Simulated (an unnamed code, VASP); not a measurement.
## K: VASP beside the unnamed code

The input POSCAR:

```
K
1.0
    4.9487119879      0.0000000000      0.0000000000
   -2.4743559939      4.2857102975      0.0000000000
    0.0000000000      0.0000000000      8.0815564457
K
2
Direct
    0.3333333333      0.6666666667      0.2500000000
    0.6666666667      0.3333333333      0.7500000000
```

The input INCAR.step1:

```
SYSTEM = K
PREC     = Accurate       ! precision mode
ENCUT    = 520            ! plane-wave cutoff, eV
ISMEAR   = -1             ! smearing method
SIGMA    = 0.1            ! smearing width, eV
LREAL    = .False.        ! projectors in reciprocal space
LASPH    = .True.         ! aspherical terms in the spheres
NELM     = 80             ! most SCF steps
NBANDS   = 16             ! bands
GGA      = PE             ! functional
ALGO     = Normal         ! electronic algorithm
EDIFF    = 1E-4           ! SCF threshold, eV
LWAVE    = .True.         ! write WAVECAR
LCHARG   = .False.        ! write CHGCAR
```

INCAR.step2

```
SYSTEM = K
PREC     = Accurate       ! precision mode
ENCUT    = 520            ! plane-wave cutoff, eV
EDIFF    = 1E-6           ! SCF threshold, eV
ISMEAR   = -1             ! smearing method
SIGMA    = 0.1            ! smearing width, eV
LREAL    = .False.        ! projectors in reciprocal space
LASPH    = .True.         ! aspherical terms in the spheres
NELM     = 80             ! most SCF steps
ALGO     = Normal         ! electronic algorithm
ISIF     = 2              ! what is computed and relaxed
LWAVE    = .False.        ! write WAVECAR
LCHARG   = .True.         ! write CHGCAR
METAGGA  = R2SCAN         ! meta-GGA
LMIXTAU  = .True.       
LELF     = .True.         ! ELF
LVHAR    = .True.       
NBANDS   = 16             ! bands
ISTART   = 1
```

KPOINTS

```
Automatic mesh
0
Gamma
  9 9 5
  0 0 0
```

Input for the unnamed code:

```yaml
crystal:
  lattice:
    - [4.9487119879, 0.0, 0.0]
    - [-2.4743559939, 4.2857102975, 0.0]
    - [0.0, 0.0, 8.0815564457]
  atoms:
    - { symbol: K, position: [0.3333333333, 0.6666666667, 0.25] }
    - { symbol: K, position: [0.6666666667, 0.3333333333, 0.75] }
hamiltonian:
  xc: r2scan
  pseudopotentials:
    kind: paw
    paw:
      K: "pseudopotentials/K.paw"
basis:
  ecutwfc: 500
  fft_grid_basis: typed
kpoints:
  mp_grid: { grid: [9, 9, 5], shift: [0, 0, 0] }
magnetization:
  spin_polarized: false
scf:
  occupations: { method: fermi_dirac, width: 0.1 }
  lower_state_search: "off"
output:
  stress: true
```

Alike in both runs: task single point; functional r2SCAN; k mesh 9 × 9 × 5; occupations fermi-dirac, width 0.1 eV; no spin polarisation.

|  | VASP | unnamed code |
| --- | --- | --- |
| version | VASP 6.6.1 | unnamed code |
| potentials or method | VASP PAW PBE potentials, release 64 (K_sv) | plane waves (500 eV) with PAW, scalar-relativistic |
| plane-wave cutoff (eV) | 520 | 500 |
| valence electrons in the cell | 18 | 18 |

|  | VASP | unnamed code | unnamed code less VASP |
| --- | --- | --- | --- |
| pressure (GPa) | -0.3 | -0.3 | +0.02 |

VASP's potentials were made for PBE, not for r2SCAN. The functional is the same, so the differences come from potentials, cutoffs and numerics.

Time and hardware:

|  | VASP | unnamed code |
| --- | --- | --- |
| wall time | not given | 14 s |
| run on | 1 core | 1 thread |
| processor | virtual AMD Turin | Intel Xeon Platinum 8259CL (Skylake/Cascade Lake) |
| launch command | `mpirun -np 1 vasp_std > vasp.out` | `dft run input.yaml --threads 1 --pin off --max-ram 3584MiB --backend cpu --events-out ev --progress --plain --runs-dir out` |

Each time is that of a single run on a shared host, so it is rough. A run may also have computed things that aren't shown. The unnamed code was a development build. These times show the scale of the cost.
